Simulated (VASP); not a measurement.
Wanted: the native input for a VASP 6.6.1 run.

* Task: single point
* Functional: PBEsol
* Potentials or basis: VASP PAW PBE potentials, release 64 (Sb, In_d)
* Cutoff: 400 eV
* k mesh: 9 × 9 × 9
* Occupations: gaussian, width 0.0352 eV
* Spin: no spin polarisation
* Dipole correction: no
* k mesh for the DOS: 14 × 14 × 14
* Occupations for the DOS: tetrahedron
* Further INCAR settings: ALGO = Normal; EDIFF = 1e-06

Crystal: In2Sb.

```xyz
3
Lattice="0.0000 3.4143 3.4143 3.4143 0.0000 3.4143 3.4143 3.4143 0.0000" Properties=species:S:1:pos:R:3 pbc="T T T"
Sb    0.0000    0.0000    0.0000
In    1.7072    1.7072    1.7072
In    5.1215    5.1215    5.1215
```

These files were run (other wordings do the same):

POSCAR

```
In2Sb
1.0
    0.0000000000      3.4143300000      3.4143300000
    3.4143300000      0.0000000000      3.4143300000
    3.4143300000      3.4143300000      0.0000000000
Sb In
1 2
Direct
    0.0000000000      0.0000000000      0.0000000000
    0.2500000000      0.2500000000      0.2500000000
    0.7500000000      0.7500000000      0.7500000000
```

INCAR.step1

```
ALGO = Normal
EDIFF = 1E-6
ENCUT = 400
GGA = PS
GGA_COMPAT = False
ISIF = 2
ISMEAR = 0
LASPH = True
LCHARG = True
LORBIT = 11
LREAL = False
LWAVE = False
NBANDS = 22
NEDOS = 2001
NELM = 120
PREC = Accurate
SIGMA = 0.0352
```

KPOINTS.step1

```
k-points
0
Gamma
  9 9 9
```

INCAR.step2

```
ALGO = Normal
EDIFF = 1E-6
ENCUT = 400
GGA = PS
GGA_COMPAT = False
ICHARG = 11
ISIF = 2
ISMEAR = -5
LASPH = True
LCHARG = False
LORBIT = 11
LREAL = False
LWAVE = False
NEDOS = 1001
NELM = 120
PREC = Accurate
SIGMA = 0.0352
```

KPOINTS.step2

```
k-points
0
Gamma
  14 14 14
```

Potentials or basis: VASP PAW PBE potentials, release 64 (Sb, In_d).

Run with:

```console
$ cat potpaw_PBE.64/Sb/POTCAR potpaw_PBE.64/In_d/POTCAR > POTCAR
$ cp INCAR.step1 INCAR
$ cp KPOINTS.step1 KPOINTS
$ mpirun -np 1 vasp_std > vasp.out
$ cp INCAR.step2 INCAR
$ cp KPOINTS.step2 KPOINTS
$ mpirun -np 1 vasp_std > vasp.out
```

It gave:

- Valence electrons inside the program's atomic spheres: Sb 2.50; In 11.44

Caveat: the highest band is partly filled, so the run has too few bands.

Wall time 73 s on 1 thread of Intel(R) Xeon(R) Processor (Emerald Rapids) (shared host), peak memory 0.24 GiB.
